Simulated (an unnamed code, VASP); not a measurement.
Sn3S2: VASP beside the unnamed code

```
Sn S
1.0
     3.75552    0.00000    0.00000
    -1.87776    3.25237    0.00000
     0.00000    0.00000   10.23294
Sn S
3 2
Cartesian
  0.0000 0.0000 0.0000
  0.0000 2.1682 6.4654
  1.8778 1.0841 3.7675
  0.0000 2.1682 1.9739
  1.8778 1.0841 8.2590
```

Alike in both runs: task relaxation of cell and atoms; functional PBE; k mesh 12 × 12 × 4; occupations gaussian, width 0.1 eV; no spin polarisation.

|  | VASP | unnamed code |
| --- | --- | --- |
| version | VASP 6.6.1 | unnamed code |
| potentials or method | VASP PAW PBE potentials, release 64 (Sn_d, S) | scalar-relativistic, plane waves, PAW |
| plane-wave cutoff (eV) | 600 | 420 |
| valence electrons in the cell | 54 | 54 |

|  | VASP | unnamed code | unnamed code less VASP |
| --- | --- | --- | --- |
| gap on the k mesh at the Fermi level, each at its own relaxed structure (eV) | none | none | - |
| relaxed volume (Å³/atom) | 25.11 | 25.12 | +0.015 |
| relaxed length of the cell vector where the two differ most in proportion (Å) | 10.374 | 10.379 | +0.0045 |

A gap of «none» marks a metal or a gap that the smearing closes.

Run times:

- unnamed code: 175 s of wall time on 1 thread of an Intel Xeon Platinum 8259CL (Skylake/Cascade Lake), started by `dft run input.yaml --threads 1 --pin off --max-ram 2560MiB --backend cpu --events-out ev --progress --plain --runs-dir out`.

Each time is that of a single run on a shared host, so it is rough. The unnamed code's time covers its whole relaxation, of 7 steps. The unnamed code was a development build.
